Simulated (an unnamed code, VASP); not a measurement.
**Si in VASP and in the unnamed code**

INCAR

```
  ALGO = Normal
  EDIFF = 1E-6
  ENCUT = 520
  GGA = PS
  ISIF = 2
  ISMEAR = 0
  LASPH = True
  LCHARG = False
  LREAL = False
  LWAVE = False
  NBANDS = 26
  NELM = 80
  PREC = Accurate
  SIGMA = 0.05
```

KPOINTS

```
k-points
0
Gamma
  10 10 6
```

The input POSCAR:

```
Si
1.0
    6.9142654500     -1.9229654200      0.0000000000
    6.9142654500      1.9229654200      0.0000000000
   -0.7468658500      0.0000000000      6.2888139300
Si
8
Direct
    0.0555293600      0.0555293600      0.8739635100
    0.9444706400      0.9444706400      0.1260364900
    0.5589993500      0.5589993500      0.6533954400
    0.4410006500      0.4410006500      0.3466045600
    0.2127426600      0.2127426600      0.0573078100
    0.7872573400      0.7872573400      0.9426921900
    0.7271093300      0.7271093300      0.5855776500
    0.2728906700      0.2728906700      0.4144223500
```

Input for the unnamed code:

```yaml
crystal:
  lattice:
    - [6.91426545, -1.92296542, 0.0]
    - [6.91426545, 1.92296542, 0.0]
    - [-0.74686585, 0.0, 6.28881393]
  atoms:
    - { symbol: Si, position: [0.05552936, 0.05552936, 0.87396351] }
    - { symbol: Si, position: [0.94447064, 0.94447064, 0.12603649] }
    - { symbol: Si, position: [0.55899935, 0.55899935, 0.65339544] }
    - { symbol: Si, position: [0.44100065, 0.44100065, 0.34660456] }
    - { symbol: Si, position: [0.21274266, 0.21274266, 0.05730781] }
    - { symbol: Si, position: [0.78725734, 0.78725734, 0.94269219] }
    - { symbol: Si, position: [0.72710933, 0.72710933, 0.58557765] }
    - { symbol: Si, position: [0.27289067, 0.27289067, 0.41442235] }
basis:
  ecutwfc: 420
kpoints:
  mp_grid: { grid: [10, 10, 6] }
hamiltonian:
  xc: pbesol
scf:
  occupations: { method: gaussian, width: 0.05 }
output:
  forces: true
  eigenvalues: true
  eigenstates:
    nscf_kmesh: { grid: [18, 18, 10] }
    top_band: c6
    de_dk: true
    localisation: false
  stress: true
checkpoint:
  write: ck
  compress: false
  write_wavefunctions: false
  write_every: 100000
```

Alike in both runs: task single point; functional PBEsol; k mesh 10 × 10 × 6; occupations gaussian, width 0.05 eV; no spin polarisation.

```csv
,VASP,unnamed code
version,VASP 6.6.1,unnamed code
potentials or method,"VASP PAW PBE potentials, release 64 (Si)","scalar-relativistic, plane waves, PAW"
plane-wave cutoff (eV),520,420
valence electrons in the cell,32,32
```

VASP gave:

| Item | Value |
| --- | --- |
| pressure (GPa) | -0.3 |
| traceless stress, the component that is largest in VASP (GPa) | 0.08 |
| rms of the force components (eV/Å) | 0.020 |

Task: Which values does the unnamed code return?

Result: Pressure (GPa): -0.4; traceless stress, the component that is largest in VASP (GPa): 0.07; rms of the force components (eV/Å): 0.020.

VASP's potentials were made for PBE, not for PBEsol. Atom by atom the forces differ by 0.002 eV/Å (rms over components). With one functional, cell and mesh, what is left measures potentials, basis and numerics.

Cost of the runs:

|  | VASP | unnamed code |
| --- | --- | --- |
| wall time | not given | 48 s |
| run on | 1 core | 2 threads |
| processor | AMD EPYC 9R45 (Zen 5) | Intel Xeon 6975P-C (Granite Rapids) |
| launch command | `mpirun -np 1 vasp_std > vasp.out` | `dft run input.yaml --threads 2 --pin off --max-ram 5120MiB --backend cpu --events-out ev --progress --plain --runs-dir out` |

Each run was timed once on a host shared with other jobs, which can slow it. A run may also have computed things that aren't shown. The unnamed code was a development build.
